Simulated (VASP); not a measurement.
# MnF2 (P-3m1) in VASP: further runs, part 2 of 2

VASP 6.6.1. The steps go on from the part before.

## (3) Relaxation of shape and atoms at fixed volume, PBE+U, collinear spin, ferromagnetic start (13.62 Å³/atom)

This run uses another cell than the first one, of 13.62 Å³/atom.

Input file INCAR:

```
  ALGO = Normal
  EDIFF = 1E-6
  EDIFFG = -0.01
  ENCUT = 600
  GGA = PE
  IBRION = 2
  ISIF = 4
  ISMEAR = 0
  ISPIN = 2
  LASPH = True
  LCHARG = False
  LDAU = True
  LDAUJ = 0 0
  LDAUL = 2 -1
  LDAUPRINT = 1
  LDAUTYPE = 2
  LDAUU = 3.9 0
  LMAXMIX = 4
  LORBIT = 11
  LREAL = False
  LWAVE = False
  MAGMOM = 4.71 0.08 0.08
  NELM = 150
  NSW = 60
  PREC = Accurate
  SIGMA = 0.05
```

Input file KPOINTS:

```
k-points
0
Gamma
  8 8 6
```

Input file POSCAR:

```
MnF2
1.0
    3.3580580286      0.0000000000      0.0000000000
   -1.6790290143      2.9081635601      0.0000000000
    0.0000000000      0.0000000000      4.1831043340
Mn F
1 2
Direct
    0.0000000000      0.0000000000      0.0000000000
    0.3333333333      0.6666666667      0.2330913490
    0.6666666667      0.3333333333      0.7669086510
```

Potentials or basis: VASP PAW PBE potentials, release 64 (Mn_pv, F).

Command:

```sh
$ cat potpaw_PBE.64/Mn_pv/POTCAR potpaw_PBE.64/F/POTCAR > POTCAR
$ mpirun -np 1 vasp_std > vasp.out
```

OUTCAR:

```text
EDIFF = 1E-6
   EDIFFG = -0.01
   ENCUT = 600
   GGA = PE
   IBRION = 2
   ISIF = 4
   ISMEAR = 0
   ISPIN = 2
   LASPH = True
   LORBIT = 11
   LREAL = False
   NELM = 150
   NSW = 60
   PREC = Accurate

 ion  position               nearest neighbor table
   1  0.000  0.000  0.000-   2 2.17   3 2.17   2 2.17   3 2.17   3 2.17   2 2.17
   2  0.333  0.667  0.233-   1 2.17   1 2.17   1 2.17
   3  0.667  0.333  0.767-   1 2.17   1 2.17   1 2.17

  LATTYP: Found a hexagonal cell.
 ALAT       =     3.3580580286
 C/A-ratio  =     1.2456914974

  Lattice vectors:

 A1 = (   3.3580580286,   0.0000000000,   0.0000000000)
 A2 = (  -1.6790290143,   2.9081635601,   0.0000000000)
 A3 = (   0.0000000000,   0.0000000000,   4.1831043340)

Analysis of symmetry for initial positions (statically):
=====================================================================
 Subroutine PRICEL returns:
 Original cell was already a primitive cell.

 Routine SETGRP: Setting up the symmetry group for a
 hexagonal supercell.

 Subroutine GETGRP returns: Found 12 space group operations
 (whereof 12 operations were pure point group operations)
 out of a pool of 24 trial point group operations.

The static configuration has the point symmetry D_3d.

Analysis of symmetry for dynamics (positions and initial velocities):
=====================================================================
 Subroutine PRICEL returns:
 Original cell was already a primitive cell.

 Routine SETGRP: Setting up the symmetry group for a
 hexagonal supercell.

 Subroutine GETGRP returns: Found 12 space group operations
 (whereof 12 operations were pure point group operations)
 out of a pool of 24 trial point group operations.

The dynamic configuration has the point symmetry D_3d.

Analysis of structural, dynamic, and magnetic symmetry:
=====================================================================
 Subroutine PRICEL returns:
 Original cell was already a primitive cell.

 Routine SETGRP: Setting up the symmetry group for a
 hexagonal supercell.

 Subroutine GETGRP returns: Found 12 space group operations
 (whereof 12 operations were pure point group operations)
 out of a pool of 24 trial point group operations.

The overall configuration has the point symmetry D_3d.

 Subroutine INISYM returns: Found 12 space group operations
 (whereof 12 operations are pure point group operations),
 and found     1 'primitive' translations

----------------------------------------------------------------------------------------

                                     Primitive cell

  volume of cell :      40.8513

  direct lattice vectors                    reciprocal lattice vectors
     3.358058029  0.000000000  0.000000000     0.297791161  0.171929807  0.000000000
    -1.679029014  2.908163560  0.000000000     0.000000000  0.343859614  0.000000000
[... 116 lines left out ...]
   GGA     = PE    functional components
   LHFCALC =     F    Hartree Fock is set to
   AEXX    =    0.0000 exact exchange contribution
   IVDW    =     0    specifies the selected vdW correction
   LEPSILON=     F    determine dielectric tensor
   LRPA    =     F    only Hartree local field effects (RPA)
 conjugate gradient relaxation of ions
 spin polarized calculation
 Gauss-broadening in eV      SIGMA  =   0.05
  energy-cutoff  :      600.00
  volume of cell :       40.85
 maximum number of plane-waves:      1385
 NGX is ok and might be reduce to    28

--------------------------------------- Ionic step        1  -------------------------------------------

 number of electron      27.0000006 magnetization       5.0000027

 Free energy of the ion-electron system (eV)
  ---------------------------------------------------
  ext. energy  EPLUGINS =         0.00000000
  ---------------------------------------------------
  free energy    TOTEN  =       -18.65242670 eV

  energy without entropy =      -18.65242670  energy(sigma->0) =      -18.65242670

------------------------ aborting loop because EDIFF is reached ----------------------------------------

  FORCE on cell =-STRESS in cart. coord.  units (eV):
  Direction    XX          YY          ZZ          XY          YZ          ZX
  --------------------------------------------------------------------------------------
  -------------------------------------------------------------------------------------
  Total        0.0163447      0.0163447      0.2558025     -0.0000000      0.0000000      0.0000000
  in kB        0.6410344      0.6410344     10.0325128     -0.0000000      0.0000000      0.0000000
  external PRESSURE =       3.7715272 kB  Pullay stress =       0.0000000 kB
[... 166 lines left out ...]
  FREE ENERGIE OF THE ION-ELECTRON SYSTEM (eV)
  ---------------------------------------------------
  free  energy   TOTEN  =       -18.6581774712 eV

  energy  without entropy=      -18.6581774712  energy(sigma->0) =      -18.65817747

atom =   1  type =  1  l = 2

 onsite density matrix

spin component  1

  0.9647 -0.0000 -0.0000 -0.0169 -0.0000
 -0.0000  0.9636  0.0000 -0.0000 -0.0169
 -0.0000  0.0000  0.9443 -0.0000 -0.0000
 -0.0169 -0.0000 -0.0000  0.9636  0.0000
 -0.0000 -0.0169 -0.0000  0.0000  0.9647

spin component  2

  0.0371  0.0000 -0.0000 -0.0229  0.0000
  0.0000  0.0337  0.0000  0.0000 -0.0229
 -0.0000  0.0000  0.0128  0.0000 -0.0000
 -0.0229  0.0000  0.0000  0.0337  0.0000
  0.0000 -0.0229 -0.0000  0.0000  0.0371

 occupancies and eigenvectors

  o =  0.0125  v =  0.0000  0.0000  0.0000  0.0000  0.0000  0.0002 -0.7330 -0.0000  0.0003 -0.6803      0.0000  0.0000  0.0000  0.0000  0.0000  0.0000  0.0000  0.0000  0.0000  0.0000
  o =  0.0125  v =  0.0000  0.0000  0.0000  0.0000  0.0000 -0.6803 -0.0003 -0.0000 -0.7330 -0.0002      0.0000  0.0000  0.0000  0.0000  0.0000  0.0000  0.0000  0.0000  0.0000  0.0000
  o =  0.0128  v =  0.0000  0.0000  0.0000  0.0000  0.0000 -0.0000 -0.0000  1.0000 -0.0000 -0.0000      0.0000  0.0000  0.0000  0.0000  0.0000  0.0000  0.0000  0.0000  0.0000  0.0000
  o =  0.0583  v =  0.0000  0.0000  0.0000  0.0000  0.0000  0.0000  0.6803  0.0000 -0.0000 -0.7330      0.0000  0.0000  0.0000  0.0000  0.0000  0.0000  0.0000  0.0000  0.0000  0.0000
  o =  0.0583  v =  0.0000  0.0000  0.0000  0.0000  0.0000 -0.7330  0.0000  0.0000  0.6803 -0.0000      0.0000  0.0000  0.0000  0.0000  0.0000  0.0000  0.0000  0.0000  0.0000  0.0000
  o =  0.9443  v =  0.0000  0.0000  1.0000  0.0000  0.0000  0.0000  0.0000  0.0000  0.0000  0.0000      0.0000  0.0000  0.0000  0.0000  0.0000  0.0000  0.0000  0.0000  0.0000  0.0000
  o =  0.9473  v =  0.0000 -0.7179  0.0000  0.0000 -0.6962  0.0000  0.0000  0.0000  0.0000  0.0000      0.0000  0.0000  0.0000  0.0000  0.0000  0.0000  0.0000  0.0000  0.0000  0.0000
  o =  0.9473  v =  0.6962  0.0000 -0.0000  0.7179  0.0000  0.0000  0.0000  0.0000  0.0000  0.0000      0.0000  0.0000  0.0000  0.0000  0.0000  0.0000  0.0000  0.0000  0.0000  0.0000
  o =  0.9810  v =  0.0000  0.6962  0.0000 -0.0000 -0.7179  0.0000  0.0000  0.0000  0.0000  0.0000      0.0000  0.0000  0.0000  0.0000  0.0000  0.0000  0.0000  0.0000  0.0000  0.0000
  o =  0.9810  v = -0.7179  0.0000  0.0000  0.6962 -0.0000  0.0000  0.0000  0.0000  0.0000  0.0000      0.0000  0.0000  0.0000  0.0000  0.0000  0.0000  0.0000  0.0000  0.0000  0.0000

--------------------------------------- Ionic step        6  -------------------------------------------

 number of electron      26.9999999 magnetization       5.0000000

 Free energy of the ion-electron system (eV)
  ---------------------------------------------------
  ext. energy  EPLUGINS =         0.00000000
  ---------------------------------------------------
  free energy    TOTEN  =       -18.65823385 eV

  energy without entropy =      -18.65823385  energy(sigma->0) =      -18.65823385

 E-fermi :   1.3504     XC(G=0):  -9.5219

 val. band max:        1.1456879687   @ k =   0.0000   0.0000   0.5000
 cond. band min:       4.0688466634   @ k =   0.0000   0.0000   0.0000
 fundamental gap:      2.9231586947
 Fermi energy:         1.3503598154

 spin component 1

 k-point     1 :       0.0000    0.0000    0.0000
  band No.  band energies     occupation
      1     -47.3848      1.00000
      2     -47.2710      1.00000
      3     -47.2710      1.00000
      4     -21.3846      1.00000
      5     -20.6073      1.00000
      6      -4.2825      1.00000
[... 1081 lines left out ...]
  FREE ENERGIE OF THE ION-ELECTRON SYSTEM (eV)
  ---------------------------------------------------
  free  energy   TOTEN  =       -18.6582338505 eV

  energy  without entropy=      -18.6582338505  energy(sigma->0) =      -18.65823385

 reached required accuracy - stopping structural energy minimisation

 total charge

# of ion       s       p       d       tot
------------------------------------------
    1        0.163   6.139   4.937  11.239
    2        1.731   4.364   0.000   6.095
    3        1.731   4.364   0.000   6.095
--------------------------------------------------
tot          3.626  14.866   4.937  23.430

 magnetization (x)

# of ion       s       p       d       tot
------------------------------------------
    1        0.024   0.020   4.637   4.681
    2        0.006   0.052   0.000   0.057
    3        0.006   0.052   0.000   0.057
--------------------------------------------------
tot          0.036   0.123   4.637   4.796
```

OSZICAR:

```text
N       E                     dE             d eps       ncg     rms          rms(c)
DAV:   1     0.310269240487E+03    0.31027E+03   -0.17078E+04  3808   0.171E+03
DAV:   2     0.221502893988E+01   -0.30805E+03   -0.29222E+03  4315   0.455E+02
DAV:   3    -0.189606104704E+02   -0.21176E+02   -0.21040E+02  4139   0.130E+02
DAV:   4    -0.192308490208E+02   -0.27024E+00   -0.27010E+00  4160   0.159E+01
[... 44 lines left out ...]
DAV:   2    -0.186589830574E+02    0.18497E-02   -0.27419E-03  3953   0.622E-01    0.255E-01
DAV:   3    -0.186582826962E+02    0.70036E-03   -0.71252E-04  3908   0.320E-01    0.167E-01
DAV:   4    -0.186582296178E+02    0.53078E-04   -0.17939E-04  4499   0.127E-01    0.369E-02
DAV:   5    -0.186582332234E+02   -0.36056E-05   -0.10404E-05  3896   0.318E-02    0.222E-02
DAV:   6    -0.186582338505E+02   -0.62711E-06   -0.13405E-06  3162   0.154E-02
   6 F= -.18658234E+02 E0= -.18658234E+02  d E =-.144138E-03  mag=     5.0000
```

Wall time 2.2 min (1 thread of Intel Xeon 8481C, shared host); peak memory 0.24 GiB.

What came out:

| Quantity | Value |
| --- | --- |
| Free energy | -18.6582 eV |
| Energy gained by relaxing | 1.9 meV/atom |
| Ionic steps | 6 |
| Pressure after relaxing | 2.0 GPa |
| Band gap on the k mesh | 2.92 eV (least direct gap 3.00 eV) |
| Net moment | 5.00 μB per cell |
| Site moments | Mn +4.68; F +0.06 μB |
| Valence electrons inside the program's atomic spheres | Mn 11.24; F 6.09 |

Forces on the atoms (eV/Å):
```
Mn   0.000  0.000  0.000
F    0.000  0.000 -0.003
F    0.000  0.000  0.003
```

Step by step:
| step | energy change (eV) | largest force (eV/Å) | pressure (GPa) | volume (Å³) |
| --- | --- | --- | --- | --- |
| 1 | 0.0000 | 0.1894 | 0.38 | 40.85 |
| 2 | -0.0034 | 0.1168 | 0.92 | 40.85 |
| 3 | -0.0057 | 0.0129 | 1.92 | 40.85 |
| 4 | -0.0057 | 0.0109 | 1.91 | 40.85 |
| 5 | -0.0058 | 0.0076 | 1.95 | 40.85 |
| 6 | -0.0058 | 0.0027 | 2.02 | 40.85 |

Final structure:
```yaml
crystal:
  lattice:
    - [3.33860, 0.00000, 0.00000]
    - [-1.66930, 2.89131, 0.00000]
    - [0.00000, 0.00000, 4.23201]
  atoms:
    - { symbol: Mn, position: [0.00000, 0.00000, 0.00000] }
    - { symbol: F, position: [0.33333, 0.66667, 0.22755] }
    - { symbol: F, position: [0.66667, 0.33333, 0.77245] }
```

Eigenvalues of the final occupation matrices:
```tsv
site	spin	trace	eigenvalues
site 1 d	1	4.80	0.94 0.95 0.95 0.98 0.98
site 1 d	2	0.15	0.01 0.01 0.01 0.06 0.06
```

Caveat: a cell with one magnetic atom can't hold antiferromagnetic order, which such compounds often take. A k mesh can miss the band edges.

## (4) Relaxation of shape and atoms at fixed volume, PBE+U, collinear spin, ferromagnetic start (14.88 Å³/atom)

This run uses another cell than the first one, of 14.88 Å³/atom.

Input file INCAR:

```
PREC     = Accurate       # precision mode
ENCUT    = 600            # plane-wave cutoff, eV
EDIFF    = 1E-6           # SCF threshold, eV
ISMEAR   = 0              # smearing method
SIGMA    = 0.05           # smearing width, eV
LREAL    = False          # projectors in reciprocal space
LASPH    = True           # aspherical terms in the spheres
NELM     = 150            # most SCF steps
ALGO     = Normal         # electronic algorithm
ISIF     = 4              # what is computed and relaxed
LWAVE    = False          # write WAVECAR
LCHARG   = False          # write CHGCAR
ISPIN    = 2              # spin polarisation
MAGMOM   = 4.73 0.07 0.07 # initial moments
LORBIT   = 11             # projections on sites
LMAXMIX  = 4              # l up to which the mixer works
LDAU     = True           # DFT+U
LDAUTYPE = 2            
LDAUL    = 2 -1           # shell
LDAUU    = 3.9 0          # U, eV
LDAUJ    = 0 0          
LDAUPRINT= 1            
GGA      = PE             # functional
IBRION   = 2              # ionic algorithm
NSW      = 60             # ionic steps
EDIFFG   = -0.04          # ionic threshold
```

Input file KPOINTS:

```
regular mesh
0
Gamma
  8 8 6
```

Input file POSCAR:

```
MnF2
1.0
    3.4479750979      0.0000000000      0.0000000000
   -1.7239875489      2.9860340264      0.0000000000
    0.0000000000      0.0000000000      4.3355501915
Mn F
1 2
Direct
    0.0000000000      0.0000000000      0.0000000000
    0.3333333333      0.6666666667      0.2284728564
    0.6666666667      0.3333333333      0.7715271436
```

Command:

```sh
$ cat potpaw_PBE.64/Mn_pv/POTCAR potpaw_PBE.64/F/POTCAR > POTCAR
$ mpirun -np 1 vasp_std > vasp.out
```

Wall time 3.2 min (1 thread of Intel Xeon 8481C, shared host); peak memory 0.24 GiB.

It converged, with:

| Item | Value |
| --- | --- |
| Free energy | -18.6933 eV |
| Energy gained by relaxing | 24.5 meV/atom |
| Ionic steps | 6 |
| Pressure after relaxing | 0.4 GPa |
| Largest force after relaxing | 0.014 eV/Å |
| Band gap on the k mesh | 3.01 eV (least direct gap 3.05 eV) |
| Net moment | 5.00 μB per cell |
| Site moments | Mn +4.68; F +0.06 μB |
| Valence electrons inside the program's atomic spheres | Mn 11.23; F 6.09 |

Forces in eV/Å, atoms in the order of the input:
```
Mn   0.000  0.000  0.000
F    0.000  0.000  0.014
F    0.000  0.000 -0.014
```

Step by step:
| step | energy change (eV) | largest force (eV/Å) | pressure (GPa) | volume (Å³) |
| --- | --- | --- | --- | --- |
| 1 | 0.0000 | 0.5240 | -5.11 | 44.64 |
| 2 | -0.0339 | 0.3645 | -3.75 | 44.64 |
| 3 | -0.0700 | 0.0249 | -0.29 | 44.64 |
| 4 | -0.0704 | 0.0789 | 0.17 | 44.64 |
| 5 | -0.0725 | 0.0518 | 0.27 | 44.64 |
| 6 | -0.0736 | 0.0138 | 0.42 | 44.64 |

Final structure:
```
CELL_PARAMETERS angstrom
3.35601 0.00000 0.00000
-1.67800 2.90639 0.00000
0.00000 0.00000 4.57643
ATOMIC_POSITIONS crystal
Mn 0.00000 0.00000 0.00000
F 0.33333 0.66667 0.21013
F 0.66667 0.33333 0.78987
```

Levels at points of the mesh, in eV from the valence-band top:
Spin up:
```csv
k point,band 12,band 13,band 14,band 15,band 16,band 17,band 18,band 19
"(0.00, 0.00, 0.00)",-2.31,-2.31,-1.45,-0.04,-0.04,3.01,8.22,12.10
"(0.50, 0.00, 0.00)",-2.24,-2.05,-1.91,-0.79,-0.18,7.84,8.42,12.16
"(0.00, 0.00, 0.50)",-2.32,-2.32,-1.44,0.00,0.00,4.72,5.91,14.58
"(0.50, 0.00, 0.50)",-2.19,-2.05,-1.89,-0.84,-0.22,8.43,8.50,9.93
```
Spin down:
| k point | band 7 | band 8 | band 9 | band 10 | band 11 | band 12 | band 13 | band 14 | band 15 | band 16 |
| --- | --- | --- | --- | --- | --- | --- | --- | --- | --- | --- |
| (0.00, 0.00, 0.00) | -3.83 | -3.83 | -2.85 | -2.85 | -2.29 | 3.73 | 5.57 | 5.57 | 6.00 | 6.69 |
| (0.50, 0.00, 0.00) | -4.02 | -3.71 | -3.23 | -3.00 | -2.83 | 5.11 | 5.53 | 6.09 | 6.22 | 6.69 |
| (0.00, 0.00, 0.50) | -3.78 | -3.78 | -3.01 | -2.90 | -2.90 | 5.52 | 5.53 | 5.53 | 6.28 | 6.48 |
| (0.50, 0.00, 0.50) | -4.34 | -3.60 | -3.34 | -2.74 | -2.64 | 5.29 | 5.76 | 6.07 | 6.18 | 6.68 |

Eigenvalues of the final occupation matrices:
```tsv
site	spin	trace	eigenvalues
site 1 d	1	4.80	0.94 0.95 0.95 0.98 0.98
site 1 d	2	0.15	0.01 0.01 0.01 0.06 0.06
```

Caveat: a cell with one magnetic atom can't hold antiferromagnetic order, which such compounds often take.

## (5) Summary

```tsv
task	potentials or basis	cell	cutoff (eV)	gap on the mesh (eV)	pressure (GPa)	moment (μB)	largest force (eV/Å)
single point	VASP PAW PBE potentials, release 64 (Mn_sv, F)	a = 3.374, b = 3.374, c = 4.958 Å, angles 90.0, 90.0, 120.0°, 3 atoms, atomic positions A	700	3.02	-1.3	5.00	0.08
relaxation of shape and atoms at fixed volume	VASP PAW PBE potentials, release 64 (Mn_pv, F)	relaxed from a = 3.358, b = 3.358, c = 4.183 Å, angles 90.0, 90.0, 120.0°, 3 atoms, atomic positions B	600	2.92	2.0	5.00	-
relaxation of shape and atoms at fixed volume	VASP PAW PBE potentials, release 64 (Mn_pv, F)	relaxed from a = 3.448, b = 3.448, c = 4.336 Å, angles 90.0, 90.0, 120.0°, 3 atoms, atomic positions C	600	3.01	0.4	5.00	0.01
```

Alike in all rows: level PBE+U; spin collinear, ferromagnetic start; Mn d U = 3.9 eV; k mesh 8 × 8 × 6; smearing gaussian 0.05 eV.

Caveats: a cell with one magnetic atom can't hold antiferromagnetic order, which such compounds often take.

Total energies depend on the potentials used, so only differences within one code and one set of settings carry meaning.
